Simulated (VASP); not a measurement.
# GaAs (Pmm2) in VASP: a series of runs

The runs below take GaAs through single point, with PBE.

Program: VASP 6.6.1. These are calculated values, not measurements. Logs are shortened: lines on timing, memory, paths and dates and some standing lists are left out, and cuts for length are marked.

## (1) The cell of the first run

The typed cell holds 2 atoms: a = 2.699 Å, b = 5.449 Å, c = 2.847 Å, α = 90.00°, β = 90.00°, γ = 90.00°.

## (2) Single point, PBE (strain +0.0375 x Voigt [0, 0, 1, 0, 0, 0])

Contents of INCAR:

```
SYSTEM = GaAs
PREC = Accurate
ENCUT = 520
EDIFF = 1E-6
ISMEAR = 0
SIGMA = 0.15
LREAL = .False.
LASPH = .True.
NELM = 60
ALGO = Normal
ISIF = 2
LWAVE = .False.
LCHARG = .True.
GGA = PE
LELF = .True.
LVHAR = .True.
NBANDS = 16
```

Contents of KPOINTS:

```
regular mesh
0
Gamma
  22 12 22
  0 0 0
```

Contents of POSCAR:

```
GaAs
1.0
    2.6990449059      0.0000000000      0.0000000000
    0.0000000000      5.4493498115      0.0000000000
    0.0000000000      0.0000000000      2.8472916437
Ga As
1 1
Direct
    0.0000000000      0.5000000000      0.8247705927
    0.0000000000      0.0000000000      0.8252294073
```

Potentials or basis: VASP PAW PBE potentials, release 64 (Ga_d, As).

Run with:

```console
$ cat potpaw_PBE.64/Ga_d/POTCAR potpaw_PBE.64/As/POTCAR > POTCAR
$ mpirun -np 1 vasp_std > vasp.out
```

OUTCAR:

```text
SYSTEM = GaAs
   PREC = Accurate
   ENCUT = 520
   EDIFF = 1E-6
   ISMEAR = 0
   LREAL = .False.
   LASPH = .True.
   NELM = 60
   ISIF = 2
   GGA = PE

 ion  position               nearest neighbor table
   1  0.000  0.500  0.825-   2 2.72   2 2.72
   2  0.000  0.000  0.825-   1 2.72   1 2.72

  LATTYP: Found a simple orthorhombic cell.
 ALAT       =     2.6990449059
 B/A-ratio  =     1.0549256285
 C/A-ratio  =     2.0189919032

  Lattice vectors:

 A1 = (  -2.6990449059,   0.0000000000,   0.0000000000)
 A2 = (   0.0000000000,   0.0000000000,   2.8472916437)
 A3 = (   0.0000000000,   5.4493498115,   0.0000000000)

Analysis of symmetry for initial positions (statically):
=====================================================================
 Subroutine PRICEL returns:
 Original cell was already a primitive cell.

 Routine SETGRP: Setting up the symmetry group for a
 simple orthorhombic supercell.

 Subroutine GETGRP returns: Found  4 space group operations
 (whereof  4 operations were pure point group operations)
 out of a pool of  8 trial point group operations.

The static configuration has the point symmetry C_2v.

Analysis of symmetry for dynamics (positions and initial velocities):
=====================================================================
 Subroutine PRICEL returns:
 Original cell was already a primitive cell.

 Routine SETGRP: Setting up the symmetry group for a
 simple orthorhombic supercell.

 Subroutine GETGRP returns: Found  4 space group operations
 (whereof  4 operations were pure point group operations)
 out of a pool of  8 trial point group operations.

The dynamic configuration has the point symmetry C_2v.

 Subroutine INISYM returns: Found  4 space group operations
 (whereof  4 operations are pure point group operations),
 and found     1 'primitive' translations

----------------------------------------------------------------------------------------

                                     Primitive cell

  volume of cell :      41.8781

  direct lattice vectors                    reciprocal lattice vectors
     2.699044906  0.000000000  0.000000000     0.370501431  0.000000000  0.000000000
     0.000000000  5.449349812  0.000000000     0.000000000  0.183508131  0.000000000
     0.000000000  0.000000000  2.847291644     0.000000000  0.000000000  0.351210949

  length of vectors
     2.699044906  5.449349812  2.847291644     0.370501431  0.183508131  0.351210949

  position of ions in fractional coordinates (direct lattice)
     0.000000000  0.500000000  0.824770593
[... 79 lines left out ...]
   LREAL  =      F    real-space projection
   EDIFFG = 0.1E-04   stopping-criterion for IOM
   NSW    =      0    number of steps for IOM
   IBRION =     -1    ionic relax: 0-MD 1-quasi-New 2-CG
   NFREE  =      0    steps in history (QN), initial steepest desc. (CG)
   ISIF   =      2    stress and relaxation
   ISYM   =      2    0-nonsym 1-usesym 2-fastsym
   POTIM  = 0.5000    time-step for ionic-motion
   TEBEG  =    0.0;   TEEND  =   0.0 temperature during run
   PSTRESS=    0.0 pullay stress
   NELECT =      18.0000    total number of electrons
   NUPDOWN=      -1.0000    fix difference up-down
   EMIN   =  10.00;   EMAX   =-10.00  energy-range for DOS
   EFERMI =   0.00;   METHOD = LEGACY
   ISMEAR =     0;   SIGMA  =   0.15  broadening in eV -4-tet -1-fermi 0-gaus
   EFERMI_NEDOS =   21; number of points for ismear=-14 and -15
   IALGO  =     38    algorithm
   IMIX   =      4    mixing-type and parameters
     AMIX     =   0.40;   BMIX     =  1.00
     AMIX_MAG =   1.60;   BMIX_MAG =  1.00
  volume/ion in A,a.u.               =      20.94       141.30
  Fermi-wavevector in a.u.,A,eV,Ry     =   1.235483  2.334724 20.768179  1.526418
  Thomas-Fermi vector in A             =   2.370131
   LORBIT       =      0    0 simple, 1 ext, 2 COOP (PROOUT), +10 PAW based schemes
   GGA     = PE    functional components
   LHFCALC =     F    Hartree Fock is set to
   AEXX    =    0.0000 exact exchange contribution
   IVDW    =     0    specifies the selected vdW correction
   LEPSILON=     F    determine dielectric tensor
   LRPA    =     F    only Hartree local field effects (RPA)
 non-spin polarized calculation
 Gauss-broadening in eV      SIGMA  =   0.15
  energy-cutoff  :      520.00
  volume of cell :       41.88
 maximum number of plane-waves:      1148
   NGX = 11   NGY = 21   NGZ = 11

 number of electron      18.0000001 magnetization

 Free energy of the ion-electron system (eV)
  ---------------------------------------------------
  ext. energy  EPLUGINS =         0.00000000
  ---------------------------------------------------
  free energy    TOTEN  =        -7.41262563 eV

  energy without entropy =       -7.40165765  energy(sigma->0) =       -7.40714164

 E-fermi :   4.8012     XC(G=0): -10.2991

 val. band max:        4.7999543499   @ k =   0.4545   0.0833   0.4091
 cond. band min:       4.8028274373   @ k =   0.4091   0.0000   0.0909
 fundamental gap:      0.0028730874
 Fermi energy:         4.8011698018

 k-point     1 :       0.0000    0.0000    0.0000
  band No.  band energies     occupation
      1     -10.2649      2.00000
      2     -10.1598      2.00000
      3      -9.8942      2.00000
      4      -9.8503      2.00000
      5      -9.8149      2.00000
      6      -8.5601      2.00000
[... 433 lines left out ...]
      3      -9.9679      2.00000
      4      -9.8756      2.00000
      5      -9.8412      2.00000
      6      -5.2001      2.00000
[... 8 lines left out ...]
     15      17.5714      0.00000
     16      18.7458      0.00000

 [... further k-points ...]

------------------------ aborting loop because EDIFF is reached ----------------------------------------

  FORCE on cell =-STRESS in cart. coord.  units (eV):
  Direction    XX          YY          ZZ          XY          YZ          ZX
  --------------------------------------------------------------------------------------
  -------------------------------------------------------------------------------------
  Total        0.1812982     -0.0382209     -1.5559044      0.0000000      0.0000000      0.0000000
  in kB        6.9361300     -1.4622592    -59.5260054      0.0000000      0.0000000      0.0000000
  external PRESSURE =     -18.0173782 kB  Pullay stress =       0.0000000 kB

 VOLUME and BASIS-vectors are now :
 -----------------------------------------------------------------------------
  energy-cutoff  :      520.00
  volume of cell :       41.88
      direct lattice vectors                 reciprocal lattice vectors
     2.699044906  0.000000000  0.000000000     0.370501431  0.000000000  0.000000000
     0.000000000  5.449349812  0.000000000     0.000000000  0.183508131  0.000000000
     0.000000000  0.000000000  2.847291644     0.000000000  0.000000000  0.351210949

 POSITION                                       TOTAL-FORCE (eV/Angst)
 -----------------------------------------------------------------------------------
      0.00000      2.72467      2.34836         0.000000      0.000000      0.000200
      0.00000      0.00000      2.34967         0.000000      0.000000     -0.000200
 -----------------------------------------------------------------------------------
    total drift:                               -0.000000      0.000000      0.000318

  FREE ENERGIE OF THE ION-ELECTRON SYSTEM (eV)
  ---------------------------------------------------
  free  energy   TOTEN  =        -7.4126256327 eV

  energy  without entropy=       -7.4016576488  energy(sigma->0) =       -7.40714164
```

It took 4.3 min on 1 thread of AMD EPYC 9R45 (Zen 5), shared host; peak memory 0.71 GiB.

Results:

- Free energy: -7.4126 eV
- Pressure: -1.8 GPa
- Band gap on the k mesh: zero (band 9 reaches 8.68 eV, above the bottom of band 10 at 3.09 eV)

Levels at points of the mesh, in eV from the Fermi level:
| k point | band 7 | band 8 | band 9 | band 10 | band 11 | band 12 |
| --- | --- | --- | --- | --- | --- | --- |
| (0.00, 0.00, 0.00) | -7.63 | -5.31 | 3.81 | 5.53 | 6.76 | 8.75 |
| (0.50, 0.00, 0.00) | -5.76 | -3.16 | -2.33 | -1.61 | 3.64 | 6.17 |
| (0.00, 0.50, 0.00) | -9.31 | -0.78 | 0.55 | 3.98 | 5.68 | 8.54 |
| (0.50, 0.50, 0.00) | -5.40 | -5.15 | -2.73 | 2.44 | 4.16 | 6.29 |
| (0.00, 0.00, 0.50) | -5.65 | -4.04 | -2.92 | -1.60 | 3.43 | 7.29 |
| (0.50, 0.00, 0.50) | -3.59 | -2.78 | -0.18 | 0.93 | 1.04 | 1.74 |
| (0.00, 0.50, 0.50) | -5.94 | -5.24 | -2.82 | 1.77 | 3.46 | 7.41 |
| (0.50, 0.50, 0.50) | -3.33 | -2.50 | -1.90 | 0.12 | 0.75 | 3.94 |

Caveat: the cell differs from its parent crystal (strain +0.0375 x Voigt [0, 0, 1, 0, 0, 0]).

## (3) Single point, PBE (strain -0.0750 x Voigt [0, 0, 1, 0, 0, 0])

Contents of INCAR:

```
SYSTEM = GaAs
PREC = Accurate
ENCUT = 520
EDIFF = 1E-6
ISMEAR = 0
SIGMA = 0.15
LREAL = .FALSE.
LASPH = .TRUE.
NELM = 100
ALGO = Normal
ISIF = 2
LWAVE = .FALSE.
LCHARG = .FALSE.
GGA = PE
NBANDS = 16
```

Contents of KPOINTS:

```
regular mesh
0
G
  22 12 22
  0 0 0
```

Changes to POSCAR since step 2:

```diff
@@ -4,3 +4,3 @@
     0.0000000000      5.4493498115      0.0000000000
-    0.0000000000      0.0000000000      2.8472916437
+    0.0000000000      0.0000000000      2.5385491763
 Ga As
```

Potentials or basis: VASP PAW PBE potentials, release 64 (Ga_d, As).

Run with:

```console
$ cat potpaw_PBE.64/Ga_d/POTCAR potpaw_PBE.64/As/POTCAR > POTCAR
$ mpirun -np 1 vasp_std > vasp.out
```

OUTCAR:

```text
SYSTEM = GaAs
   PREC = Accurate
   ENCUT = 520
   EDIFF = 1E-6
   ISMEAR = 0
   LREAL = .FALSE.
   LASPH = .TRUE.
   NELM = 100
   ISIF = 2
   GGA = PE

 ion  position               nearest neighbor table
   1  0.000  0.500  0.825-   2 2.72   2 2.72
   2  0.000  0.000  0.825-   1 2.72   1 2.72

  LATTYP: Found a simple orthorhombic cell.
 ALAT       =     2.5385491763
 B/A-ratio  =     1.0632234077
 C/A-ratio  =     2.1466394515

  Lattice vectors:

 A1 = (   0.0000000000,   0.0000000000,   2.5385491763)
[... 641 lines left out ...]

------------------------ aborting loop because EDIFF is reached ----------------------------------------

  FORCE on cell =-STRESS in cart. coord.  units (eV):
  Direction    XX          YY          ZZ          XY          YZ          ZX
  --------------------------------------------------------------------------------------
  -------------------------------------------------------------------------------------
  Total        0.8619096      0.6031621      3.4557404      0.0000000      0.0000000      0.0000000
  in kB       36.9855353     25.8823834    148.2898107      0.0000000      0.0000000      0.0000000
  external PRESSURE =      70.3859098 kB  Pullay stress =       0.0000000 kB

 VOLUME and BASIS-vectors are now :
 -----------------------------------------------------------------------------
  energy-cutoff  :      520.00
  volume of cell :       37.34
      direct lattice vectors                 reciprocal lattice vectors
     2.699044906  0.000000000  0.000000000     0.370501431  0.000000000  0.000000000
     0.000000000  5.449349812  0.000000000     0.000000000  0.183508131  0.000000000
     0.000000000  0.000000000  2.538549176     0.000000000  0.000000000  0.393925794

 POSITION                                       TOTAL-FORCE (eV/Angst)
 -----------------------------------------------------------------------------------
      0.00000      2.72467      2.09372         0.000000      0.000000      0.000393
      0.00000      0.00000      2.09489         0.000000      0.000000     -0.000393
 -----------------------------------------------------------------------------------
    total drift:                               -0.000000      0.000000      0.000066

  FREE ENERGIE OF THE ION-ELECTRON SYSTEM (eV)
  ---------------------------------------------------
  free  energy   TOTEN  =        -7.3310226427 eV

  energy  without entropy=       -7.3208485356  energy(sigma->0) =       -7.32593559
```

OSZICAR:

```text
N       E                     dE             d eps       ncg     rms          rms(c)
DAV:   1     0.815840576763E+02    0.81584E+02   -0.86279E+03 32432   0.169E+03
DAV:   2    -0.154290153074E+01   -0.83127E+02   -0.79719E+02 37120   0.326E+02
DAV:   3    -0.727884140863E+01   -0.57359E+01   -0.57013E+01 40040   0.630E+01
DAV:   4    -0.735029709369E+01   -0.71456E-01   -0.71440E-01 38928   0.761E+00
DAV:   5    -0.735117123174E+01   -0.87414E-03   -0.87412E-03 40776   0.791E-01    0.254E+00
DAV:   6    -0.733303826668E+01    0.18133E-01   -0.33091E-02 42424   0.321E+00    0.149E+00
DAV:   7    -0.733106323609E+01    0.19750E-02   -0.15629E-02 43232   0.179E+00    0.199E-01
DAV:   8    -0.733098157559E+01    0.81661E-04   -0.23523E-03 40488   0.694E-01    0.374E-02
DAV:   9    -0.733101539426E+01   -0.33819E-04   -0.79336E-05 39344   0.764E-02    0.199E-02
DAV:  10    -0.733102287136E+01   -0.74771E-05   -0.12659E-05 39584   0.278E-02    0.368E-03
DAV:  11    -0.733102264275E+01    0.22861E-06   -0.65168E-07 30984   0.601E-03
   1 F= -.73310226E+01 E0= -.73259356E+01  d E =-.101741E-01
```

Run time: 6.3 min. Hardware: 1 thread of AMD EPYC 9R45 (Zen 5), shared host; peak memory 0.64 GiB.

What came out:

| Property | Result |
| --- | --- |
| Free energy | -7.3310 eV |
| Pressure | 7.0 GPa |
| Band gap on the k mesh | zero (band 9 reaches 10.75 eV, above the bottom of band 10 at 3.53 eV) |

Levels at points of the mesh, in eV from the Fermi level:
| k point | band 6 | band 7 | band 8 | band 9 | band 10 | band 11 | band 12 | band 13 |
| --- | --- | --- | --- | --- | --- | --- | --- | --- |
| (0.00, 0.00, 0.00) | -14.39 | -8.54 | -6.11 | 4.61 | 5.95 | 6.98 | 9.25 | 9.92 |
| (0.50, 0.00, 0.00) | -11.17 | -6.60 | -4.14 | -3.16 | -2.37 | 2.98 | 8.98 | 9.28 |
| (0.00, 0.50, 0.00) | -14.30 | -10.16 | -1.62 | -0.27 | 4.76 | 7.11 | 9.49 | 9.70 |
| (0.50, 0.50, 0.00) | -11.12 | -6.26 | -6.04 | -3.46 | 1.55 | 3.25 | 6.83 | 7.64 |
| (0.00, 0.00, 0.50) | -10.08 | -6.71 | -2.99 | -2.35 | -2.31 | 3.30 | 7.74 | 9.85 |
| (0.50, 0.00, 0.50) | -6.56 | -4.14 | -3.09 | 0.36 | 0.88 | 1.73 | 2.14 | 3.08 |
| (0.00, 0.50, 0.50) | -10.02 | -6.42 | -5.02 | -3.29 | 2.46 | 4.18 | 6.99 | 7.85 |
| (0.50, 0.50, 0.50) | -6.53 | -3.93 | -2.86 | -1.04 | 0.07 | 0.83 | 3.53 | 5.44 |

Caveat: the cell differs from its parent crystal (strain -0.0750 x Voigt [0, 0, 1, 0, 0, 0]).
